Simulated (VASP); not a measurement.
# Zn3CdTe4 (P3m1) in VASP: a series of runs, part 2 of 3

VASP 6.6.1. Earlier steps stand in the parts before.

## 3. Relaxation of shape and atoms at fixed volume, PBE (28.34 Å³/atom)

This run uses another cell than the first one, of 28.34 Å³/atom.

File INCAR:

```
ALGO = Normal
EDIFF = 1E-6
EDIFFG = -0.01
ENCUT = 600
GGA = PE
IBRION = 2
ISIF = 4
ISMEAR = 0
LASPH = T
LCHARG = F
LREAL = F
LWAVE = F
NELM = 60
NSW = 50
PREC = Accurate
SIGMA = 0.02
```

File KPOINTS:

```
k-points
0
Gamma
  6 6 2
```

File POSCAR:

```
Zn3CdTe4
1.0
    4.2893168315      0.0000000000      0.0000000000
   -2.1446584157      3.7146573409      0.0000000000
    0.0000000000      0.0000000000     14.2316870684
Zn Cd Te
3 1 4
Direct
    0.3333333333      0.6666666667      0.5001278161
    0.6666666667      0.3333333333      0.2574446533
    0.6666666667      0.3333333333      0.7419974307
    0.3333333333      0.6666666667      0.0046784527
    0.3333333333      0.6666666667      0.1981717938
    0.3333333333      0.6666666667      0.6830070270
    0.6666666667      0.3333333333      0.4404040574
    0.6666666667      0.3333333333      0.9241687689
```

Potentials or basis: VASP PAW PBE potentials, release 64 (Zn, Cd, Te).

Command:

```sh
> cat potpaw_PBE.64/Zn/POTCAR potpaw_PBE.64/Cd/POTCAR potpaw_PBE.64/Te/POTCAR > POTCAR
> mpirun -np 1 vasp_std > vasp.out
```

OUTCAR:

```text
EDIFF = 1E-6
   EDIFFG = -0.01
   ENCUT = 600
   GGA = PE
   IBRION = 2
   ISIF = 4
   ISMEAR = 0
   LASPH = T
   LREAL = F
   NELM = 60
   NSW = 50
   PREC = Accurate

 ion  position               nearest neighbor table
   1  0.333  0.667  0.500-   6 2.60   7 2.62   7 2.62   7 2.62
   2  0.667  0.333  0.257-   7 2.60   5 2.62   5 2.62   5 2.62
   3  0.667  0.333  0.742-   8 2.59   6 2.61   6 2.61   6 2.61
   4  0.333  0.667  0.005-   8 2.73   8 2.73   8 2.73   5 2.75
   5  0.333  0.667  0.198-   2 2.62   2 2.62   2 2.62   4 2.75
   6  0.333  0.667  0.683-   1 2.60   3 2.61   3 2.61   3 2.61
   7  0.667  0.333  0.440-   2 2.60   1 2.62   1 2.62   1 2.62
   8  0.667  0.333  0.924-   3 2.59   4 2.73   4 2.73   4 2.73

  LATTYP: Found a hexagonal cell.
 ALAT       =     4.2893168315
 C/A-ratio  =     3.3179379438

  Lattice vectors:

 A1 = (   4.2893168315,   0.0000000000,   0.0000000000)
 A2 = (  -2.1446584157,   3.7146573409,   0.0000000000)
 A3 = (   0.0000000000,   0.0000000000,  14.2316870684)

Analysis of symmetry for initial positions (statically):
=====================================================================
 Subroutine PRICEL returns:
 Original cell was already a primitive cell.

 Routine SETGRP: Setting up the symmetry group for a
 hexagonal supercell.

 Subroutine GETGRP returns: Found  6 space group operations
 (whereof  6 operations were pure point group operations)
 out of a pool of 24 trial point group operations.

The static configuration has the point symmetry C_3v.

Analysis of symmetry for dynamics (positions and initial velocities):
=====================================================================
 Subroutine PRICEL returns:
 Original cell was already a primitive cell.

 Routine SETGRP: Setting up the symmetry group for a
 hexagonal supercell.

 Subroutine GETGRP returns: Found  6 space group operations
 (whereof  6 operations were pure point group operations)
 out of a pool of 24 trial point group operations.

The dynamic configuration has the point symmetry C_3v.
[... 109 lines left out ...]
   TEBEG  =    0.0;   TEEND  =   0.0 temperature during run
   PSTRESS=    0.0 pullay stress
   NELECT =      72.0000    total number of electrons
   NUPDOWN=      -1.0000    fix difference up-down
   EMIN   =  10.00;   EMAX   =-10.00  energy-range for DOS
   EFERMI =   0.00;   METHOD = LEGACY
   ISMEAR =     0;   SIGMA  =   0.02  broadening in eV -4-tet -1-fermi 0-gaus
   EFERMI_NEDOS =   21; number of points for ismear=-14 and -15
   IALGO  =     38    algorithm
   IMIX   =      4    mixing-type and parameters
     AMIX     =   0.40;   BMIX     =  1.00
     AMIX_MAG =   1.60;   BMIX_MAG =  1.00
  volume/ion in A,a.u.               =      28.34       191.28
  Fermi-wavevector in a.u.,A,eV,Ry     =   1.116858  2.110555 16.971519  1.247371
  Thomas-Fermi vector in A             =   2.253476
   LORBIT       =      0    0 simple, 1 ext, 2 COOP (PROOUT), +10 PAW based schemes
   GGA     = PE    functional components
   LHFCALC =     F    Hartree Fock is set to
   AEXX    =    0.0000 exact exchange contribution
   IVDW    =     0    specifies the selected vdW correction
   LEPSILON=     F    determine dielectric tensor
   LRPA    =     F    only Hartree local field effects (RPA)
 conjugate gradient relaxation of ions
 non-spin polarized calculation
 Gauss-broadening in eV      SIGMA  =   0.02
  energy-cutoff  :      600.00
  volume of cell :      226.76
 maximum number of plane-waves:      7611
 NGX is ok and might be reduce to    36

--------------------------------------- Ionic step        1  -------------------------------------------

 number of electron      72.0000010 magnetization

 Free energy of the ion-electron system (eV)
  ---------------------------------------------------
  ext. energy  EPLUGINS =         0.00000000
  ---------------------------------------------------
  free energy    TOTEN  =       -19.88791396 eV

  energy without entropy =      -19.88791396  energy(sigma->0) =      -19.88791396

------------------------ aborting loop because EDIFF is reached ----------------------------------------

  FORCE on cell =-STRESS in cart. coord.  units (eV):
  Direction    XX          YY          ZZ          XY          YZ          ZX
  --------------------------------------------------------------------------------------
  -------------------------------------------------------------------------------------
  Total        6.8082267      6.8082267      6.9548778      0.0000000      0.0000000     -0.0000000
  in kB       48.1040141     48.1040141     49.1401879      0.0000000      0.0000000     -0.0000000
  external PRESSURE =      48.4494054 kB  Pullay stress =       0.0000000 kB
[... 197 lines left out ...]
--------------------------------------- Ionic step        6  -------------------------------------------

 number of electron      72.0000005 magnetization

 Free energy of the ion-electron system (eV)
  ---------------------------------------------------
  ext. energy  EPLUGINS =         0.00000000
  ---------------------------------------------------
  free energy    TOTEN  =       -19.88867202 eV

  energy without entropy =      -19.88867202  energy(sigma->0) =      -19.88867202

 E-fermi :   3.7579     XC(G=0):  -9.0713

 val. band max:        3.6594074386   @ k =   0.0000   0.0000   0.0000
 cond. band min:       4.7498732861   @ k =   0.0000   0.0000   0.0000
 fundamental gap:      1.0904658475
 Fermi energy:         3.7579025416

 k-point     1 :       0.0000    0.0000    0.0000
  band No.  band energies     occupation
      1      -8.5342      2.00000
      2      -8.2098      2.00000
      3      -7.9768      2.00000
      4      -7.6005      2.00000
      5      -4.9519      2.00000
      6      -4.9519      2.00000
[... 668 lines left out ...]
  FREE ENERGIE OF THE ION-ELECTRON SYSTEM (eV)
  ---------------------------------------------------
  free  energy   TOTEN  =       -19.8886720151 eV

  energy  without entropy=      -19.8886720151  energy(sigma->0) =      -19.88867202

 reached required accuracy - stopping structural energy minimisation
```

Run time: 5.2 min. Hardware: 1 thread of Intel Xeon 6975P-C (Granite Rapids), shared host; peak memory 0.51 GiB.

Results:

```
Free energy                  : -19.8887 eV
Energy gained by relaxing    : 0.1 meV/atom
Ionic steps                  : 6
Pressure after relaxing      : 4.8 GPa
Largest force after relaxing : 0.009 eV/Å
Band gap on the k mesh       : 1.09 eV
```

Forces on the atoms (eV/Å):
```
Zn   0.000  0.000 -0.009
Zn   0.000  0.000  0.006
Zn   0.000  0.000  0.006
Cd   0.000  0.000  0.001
Te   0.000  0.000 -0.004
Te   0.000  0.000 -0.004
Te   0.000  0.000  0.008
Te   0.000  0.000 -0.004
```

Step by step:
```csv
step,energy change (eV),largest force (eV/Å),pressure (GPa),volume (Å³)
1,0.0000,0.0652,4.84,226.76
2,-0.0004,0.0412,4.83,226.76
3,-0.0006,0.0297,4.82,226.76
4,-0.0007,0.0168,4.81,226.76
5,-0.0007,0.0141,4.81,226.76
6,-0.0008,0.0090,4.81,226.76
```

Final structure:
```yaml
crystal:
  lattice:
    - [4.28499, 0.00000, 0.00000]
    - [-2.14249, 3.71091, 0.00000]
    - [0.00000, 0.00000, 14.26048]
  atoms:
    - { symbol: Zn, position: [0.33333, 0.66667, 0.50023] }
    - { symbol: Zn, position: [0.66667, 0.33333, 0.25760] }
    - { symbol: Zn, position: [0.66667, 0.33333, 0.74167] }
    - { symbol: Cd, position: [0.33333, 0.66667, 0.00544] }
    - { symbol: Te, position: [0.33333, 0.66667, 0.19847] }
    - { symbol: Te, position: [0.33333, 0.66667, 0.68277] }
    - { symbol: Te, position: [0.66667, 0.33333, 0.44028] }
    - { symbol: Te, position: [0.66667, 0.33333, 0.92354] }
```

Caveat: spin-orbit coupling is left out, which moves the levels of the heavy elements. A k mesh can miss the band edges.

## 4. Single point, PBE (27.41 Å³/atom)

File INCAR:

```
  PREC = Accurate
  ENCUT = 520
  EDIFF = 1E-6
  ISMEAR = 0
  SIGMA = 0.02
  LREAL = F
  LASPH = T
  NELM = 60
  ALGO = Normal
  ISIF = 2
  LWAVE = F
  LCHARG = F
  GGA = PE
  NBANDS = 46
```

File KPOINTS:

```
regular mesh
0
Gamma
  6 6 2
```

File POSCAR:

```
Zn3CdTe4
1.0
    4.2336881539      0.0000000000      0.0000000000
   -2.1168440770      3.6664814930      0.0000000000
    0.0000000000      0.0000000000     14.1265525055
Zn Cd Te
3 1 4
Direct
    0.3333333333      0.6666666667      0.5001733922
    0.6666666667      0.3333333333      0.2578542640
    0.6666666667      0.3333333333      0.7415379794
    0.3333333333      0.6666666667      0.0060969712
    0.3333333333      0.6666666667      0.1985304378
    0.3333333333      0.6666666667      0.6824887794
    0.6666666667      0.3333333333      0.4402619520
    0.6666666667      0.3333333333      0.9230562239
```

Potentials or basis: VASP PAW PBE potentials, release 64 (Zn, Cd, Te).

Command:

```sh
> cat potpaw_PBE.64/Zn/POTCAR potpaw_PBE.64/Cd/POTCAR potpaw_PBE.64/Te/POTCAR > POTCAR
> mpirun -np 1 vasp_std > vasp.out
```

OUTCAR:

```text
PREC = Accurate
   ENCUT = 520
   EDIFF = 1E-6
   ISMEAR = 0
   LREAL = F
   LASPH = T
   NELM = 60
   ISIF = 2
   GGA = PE

 ion  position               nearest neighbor table
   1  0.333  0.667  0.500-   6 2.58   7 2.59   7 2.59   7 2.59
   2  0.667  0.333  0.258-   7 2.58   5 2.58   5 2.58   5 2.58
   3  0.667  0.333  0.742-   8 2.56   6 2.58   6 2.58   6 2.58
   4  0.333  0.667  0.006-   8 2.71   8 2.71   8 2.71   5 2.72
   5  0.333  0.667  0.199-   2 2.58   2 2.58   2 2.58   4 2.72
   6  0.333  0.667  0.682-   1 2.58   3 2.58   3 2.58   3 2.58
   7  0.667  0.333  0.440-   2 2.58   1 2.59   1 2.59   1 2.59
   8  0.667  0.333  0.923-   3 2.56   4 2.71   4 2.71   4 2.71

  LATTYP: Found a hexagonal cell.
 ALAT       =     4.2336881539
 C/A-ratio  =     3.3367012383

  Lattice vectors:

 A1 = (   4.2336881539,   0.0000000000,   0.0000000000)
 A2 = (  -2.1168440770,   3.6664814930,   0.0000000000)
 A3 = (   0.0000000000,   0.0000000000,  14.1265525055)

Analysis of symmetry for initial positions (statically):
=====================================================================
 Subroutine PRICEL returns:
 Original cell was already a primitive cell.

 Routine SETGRP: Setting up the symmetry group for a
 hexagonal supercell.

 Subroutine GETGRP returns: Found  6 space group operations
 (whereof  6 operations were pure point group operations)
 out of a pool of 24 trial point group operations.

The static configuration has the point symmetry C_3v.

Analysis of symmetry for dynamics (positions and initial velocities):
=====================================================================
 Subroutine PRICEL returns:
 Original cell was already a primitive cell.

 Routine SETGRP: Setting up the symmetry group for a
 hexagonal supercell.

[... 127 lines left out ...]
  Fermi-wavevector in a.u.,A,eV,Ry     =   1.129408  2.134271 17.355077  1.275562
  Thomas-Fermi vector in A             =   2.266101
   LORBIT       =      0    0 simple, 1 ext, 2 COOP (PROOUT), +10 PAW based schemes
   GGA     = PE    functional components
   LHFCALC =     F    Hartree Fock is set to
   AEXX    =    0.0000 exact exchange contribution
   IVDW    =     0    specifies the selected vdW correction
   LEPSILON=     F    determine dielectric tensor
   LRPA    =     F    only Hartree local field effects (RPA)
 non-spin polarized calculation
 Gauss-broadening in eV      SIGMA  =   0.02
  energy-cutoff  :      520.00
  volume of cell :      219.28
 maximum number of plane-waves:      5924
 NGX is ok and might be reduce to    32

 number of electron      72.0000007 magnetization

 Free energy of the ion-electron system (eV)
  ---------------------------------------------------
  ext. energy  EPLUGINS =         0.00000000
  ---------------------------------------------------
  free energy    TOTEN  =       -19.61414921 eV

  energy without entropy =      -19.61414921  energy(sigma->0) =      -19.61414921

 E-fermi :   4.1555     XC(G=0):  -9.2247

 val. band max:        4.0304599854   @ k =   0.0000   0.0000   0.0000
 cond. band min:       5.2381200194   @ k =   0.0000   0.0000   0.0000
 fundamental gap:      1.2076600340
 Fermi energy:         4.1555176265

 k-point     1 :       0.0000    0.0000    0.0000
  band No.  band energies     occupation
      1      -8.4250      2.00000
      2      -8.0774      2.00000
      3      -7.8298      2.00000
      4      -7.4180      2.00000
      5      -4.7216      2.00000
      6      -4.7216      2.00000
[... 675 lines left out ...]
     45       9.9831      0.00000
     46      10.2142      0.00000

------------------------ aborting loop because EDIFF is reached ----------------------------------------

  FORCE on cell =-STRESS in cart. coord.  units (eV):
  Direction    XX          YY          ZZ          XY          YZ          ZX
  --------------------------------------------------------------------------------------
  -------------------------------------------------------------------------------------
  Total        9.6468720      9.6468720      9.6418053     -0.0000000      0.0000000      0.0000000
  in kB       70.4843252     70.4843252     70.4473058     -0.0000000      0.0000000      0.0000000
  external PRESSURE =      70.4719854 kB  Pullay stress =       0.0000000 kB

 VOLUME and BASIS-vectors are now :
 -----------------------------------------------------------------------------
  energy-cutoff  :      520.00
  volume of cell :      219.28
      direct lattice vectors                 reciprocal lattice vectors
     4.233688154  0.000000000  0.000000000     0.236200675  0.136370523  0.000000000
    -2.116844077  3.666481493  0.000000000     0.000000000  0.272741047  0.000000000
     0.000000000  0.000000000 14.126552505     0.000000000  0.000000000  0.070788680

 POSITION                                       TOTAL-FORCE (eV/Angst)
 -----------------------------------------------------------------------------------
     -0.00000      2.44432      7.06573         0.000000      0.000000     -0.000116
      2.11684      1.22216      3.64259        -0.000000      0.000000     -0.000136
      2.11684      1.22216     10.47538         0.000000     -0.000000      0.000084
     -0.00000      2.44432      0.08613        -0.000000      0.000000      0.000714
     -0.00000      2.44432      2.80455        -0.000000      0.000000      0.011857
     -0.00000      2.44432      9.64121        -0.000000      0.000000     -0.000773
      2.11684      1.22216      6.21938        -0.000000      0.000000      0.000357
      2.11684      1.22216     13.03960        -0.000000      0.000000     -0.011987
 -----------------------------------------------------------------------------------
    total drift:                                0.000004     -0.000001     -0.000086

  FREE ENERGIE OF THE ION-ELECTRON SYSTEM (eV)
  ---------------------------------------------------
  free  energy   TOTEN  =       -19.6141492137 eV

  energy  without entropy=      -19.6141492137  energy(sigma->0) =      -19.61414921
```

Run time: 2.2 min. Hardware: 1 thread of Intel Xeon 8481C, shared host; peak memory 0.4 GiB.

Results:

* Free energy: -19.6141 eV
* Pressure: 7.0 GPa
* Largest force: 0.012 eV/Å
* Band gap on the k mesh: 1.21 eV

Forces on the atoms (eV/Å):
```
Zn   0.000  0.000  0.000
Zn   0.000  0.000  0.000
Zn   0.000  0.000  0.000
Cd   0.000  0.000  0.001
Te   0.000  0.000  0.012
Te   0.000  0.000 -0.001
Te   0.000  0.000  0.000
Te   0.000  0.000 -0.012
```

Caveat: the cell stands under pressure; spin-orbit coupling is left out, which moves the levels of the heavy elements.

(Part 2 of 3 ends here.)
